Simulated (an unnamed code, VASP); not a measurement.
C: VASP beside the unnamed code

```
C
1.0
     1.68440    0.00000    0.00000
     0.00000    1.68440    0.00000
     0.00000    0.00000    2.04928
C
1
Direct
  0.50000 0.50000 0.00000
```

Alike in both runs: functional PBE; k mesh 32 × 32 × 28; occupations gaussian, width 0.1 eV; no spin polarisation.

The unnamed code relaxed the structure, and its values are those at the end. VASP's run is a single point on that final structure, the one shown.

|  | VASP | unnamed code |
| --- | --- | --- |
| version | VASP 6.6.1 | unnamed code |
| potentials or method | VASP PAW PBE potentials, release 64 (C) | scalar-relativistic, plane waves, PAW |
| plane-wave cutoff (eV) | 520 | 420 |
| valence electrons in the cell | 4 | 4 |

VASP gave:

- gap on the k mesh at the Fermi level (eV): none
- pressure (GPa): 0.2

Problem. Estimate the unnamed code's values.

Solution. gap on the k mesh at the Fermi level (eV): none; pressure (GPa): 0.0.

A gap of «none» marks a metal or a gap that the smearing closes.

How long it took:

|  | VASP | unnamed code |
| --- | --- | --- |
| wall time | not given | 249 s |
| run on | 1 core | 1 thread |
| processor | Intel Xeon 6975P-C (Granite Rapids) | Intel Xeon at 2.5 GHz (Skylake/Cascade Lake) |
| launch command | `mpirun -np 1 vasp_std > vasp.out` | `dft run input.yaml --threads 1 --pin off --max-ram 2560MiB --backend cpu --events-out ev --progress --plain --runs-dir out` |

Each run was timed once on a host shared with other jobs, which can slow it. The unnamed code's time covers its whole relaxation, of 11 steps. The unnamed code was a development build.
